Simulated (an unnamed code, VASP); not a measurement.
# AlRu: VASP beside the unnamed code

```
Al Ru
1.0
    -3.00408    0.00000   -3.00408
     0.00000   -3.00408   -3.00408
    -3.00408   -3.00408    0.00000
Al Ru
2 2
Direct
  0.50000 0.50000 0.50000
  0.00000 0.00000 0.00000
  0.26872 0.23128 0.26872
  0.73128 0.76872 0.73128
```

Change from the starting cell: mode 4 (180.9 1/cm) frozen in, largest displacement +0.113 Å.

Alike in both runs: task single point; functional PBE; k mesh 18 × 18 × 18; occupations gaussian, width 0.15 eV; no spin polarisation.

|  | VASP | unnamed code |
| --- | --- | --- |
| version | VASP 6.6.1 | unnamed code |
| potentials or method | VASP PAW PBE potentials, release 64 (Al, Ru_pv) | scalar-relativistic, plane waves, PAW |
| plane-wave cutoff (eV) | 500 | 420 |
| valence electrons in the cell | 34 | 38 |

```csv
,VASP,unnamed code,unnamed code less VASP
gap on the k mesh at the Fermi level (eV),none,none,-
pressure (GPa),1.9,1.9,+0.04
"traceless stress, the component that is largest in VASP (GPa)",0.98,0.98,-0.003
rms of the force components (eV/Å),0.573,0.571,-0.0016
```

Atom by atom the forces differ by 0.002 eV/Å (rms over components). A gap of «none» marks a metal or a gap that the smearing closes. The functional is the same, so the differences come from potentials, cutoffs and numerics. VASP's potentials hold 34 valence electrons a cell and the unnamed code's 38, so a difference there can come from the potentials and not from the codes.

Cost of the runs:

- unnamed code: 24 s of wall time on 2 threads of an Intel Xeon at 2.5 GHz (Skylake/Cascade Lake), started by `dft run input.yaml --threads 2 --pin off --max-ram 5120MiB --backend cpu --events-out ev --progress --plain --runs-dir out`.

Each run was timed once on a host shared with other jobs, which can slow it. A run may also have computed things that aren't shown. The unnamed code was a development build. These times show the scale of the cost.
